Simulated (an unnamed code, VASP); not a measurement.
## Ir in VASP and in the unnamed code

Contents of INCAR:

```
SYSTEM = Ir
  PREC = Accurate
  ENCUT = 500
  EDIFF = 1E-7
  ISMEAR = 0
  SIGMA = 0.1
  LREAL = .False.
  LASPH = .True.
  NELM = 120
  ALGO = Normal
  ISIF = 3
  LWAVE = .False.
  LCHARG = .False.
  GGA = PE
  IBRION = 2
  NSW = 100
  EDIFFG = -0.002
  GGA_COMPAT = .False.
  NELMIN = 4
```

Contents of KPOINTS:

```
Automatic mesh
0
Gamma
  18 18 18
  0 0 0
```

File POSCAR:

```
Ir
1.0
    0.0000000000      1.9269646700      1.9269646700
    1.9269646700      0.0000000000      1.9269646700
    1.9269646700      1.9269646700      0.0000000000
Ir
1
Direct
    0.0000000000      0.0000000000      0.0000000000
```

Input for the unnamed code:

```yaml
crystal:
  lattice:
    - [0.0, 1.92696467, 1.92696467]
    - [1.92696467, 0.0, 1.92696467]
    - [1.92696467, 1.92696467, 0.0]
  atoms:
    - { symbol: Ir, position: [0.0, 0.0, 0.0] }
basis:
  ecutwfc: 420
kpoints:
  mp_grid: { grid: [18, 18, 18] }
hamiltonian:
  xc: pbe
  pseudopotentials: { kind: paw, paw: { folder: soft_1 } }
scf:
  occupations: { method: gaussian, width: 0.1 }
output:
  forces: true
  stress: true
  eigenvalues: true
  write_density: true
  write_potential: true
  elf: true
  volumetric_format: npy
relax:
  adjacent_minimum: "off"
  f_tol: 0.002
  max_steps: 80
  cell: { stress_tol: 0.02 }
```

Alike in both runs: task relaxation of cell and atoms; functional PBE; k mesh 18 × 18 × 18; occupations gaussian, width 0.1 eV; no spin polarisation.

|  | VASP | unnamed code |
| --- | --- | --- |
| version | VASP 6.6.1 | unnamed code |
| potentials or method | VASP PAW PBE potentials, release 64 (Ir) | scalar-relativistic, plane waves, PAW |
| plane-wave cutoff (eV) | 500 | 420 |
| valence electrons in the cell | 9 | 17 |

|  | VASP | unnamed code | unnamed code less VASP |
| --- | --- | --- | --- |
| gap on the k mesh at the Fermi level, each at its own relaxed structure (eV) | none | none | - |
| relaxed volume (Å³/atom) | 14.52 | 14.49 | -0.022 |
| relaxed length of the cell vector where the two differ most in proportion (Å) | 2.738 | 2.737 | -0.0014 |

A gap of «none» marks a metal or a gap that the smearing closes. VASP's potentials hold 9 valence electrons a cell and the unnamed code's 17, so a difference there can come from the potentials and not from the codes.

Neither program's run includes spin-orbit coupling.

Time and hardware:

- unnamed code: 6.3 s of wall time on 2 threads of an Intel Xeon at 2.3 GHz, started by `dft run input.yaml --threads 2 --pin off --max-ram 6144MiB --backend cpu --events-out ev --progress --plain --runs-dir out`.

Each run was timed once on a shared host, so it is rough. The unnamed code's time covers its whole relaxation, of 5 steps. The unnamed code was a development build. These times show the scale of the cost.
